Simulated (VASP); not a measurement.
Runs of VASP 6.6.1 on V. The structure is that of space group Im-3m (No. 229), or close to it. The cells are those of the table. 

| cell | gap on the mesh (eV) | pressure (GPa) | moment (μB) |
| --- | --- | --- | --- |
| a = 2.691 Å, angles 109.5°, 1 atom | none | -23.7 | 0.00 |
| a = 2.551 Å, angles 109.5°, 1 atom | none | (a) | 0.00 |
| a = 2.623 Å, angles 109.5°, 1 atom | none | -14.7 | 0.00 |
| a = 2.669 Å, angles 109.5°, 1 atom | none | -21.1 | 0.00 |

Alike in all rows: task single point; level LDA; potentials or basis VASP PAW LDA potentials, release 64 (V_sv); spin collinear, ferromagnetic start; k mesh 11 × 11 × 11; cutoff (eV) 500; smearing fermi-dirac 0.3 eV.

Task: Fill in the values left out.

Result: (a) -0.9.

Caveats: so wide a smearing shifts energies and pressures; the moments typed at the start vanished in this run; the cell stands under tension (at least some runs).

A gap of «none» marks levels without a gap at the run's occupations.

Timing: 4 timed runs behind this (LDA single point) took 12 to 22 s of wall time each, on one MPI rank of Intel Xeon 8481C. Launch command: `mpirun -np 1 vasp_std > vasp.out`. The hosts were shared with other jobs.
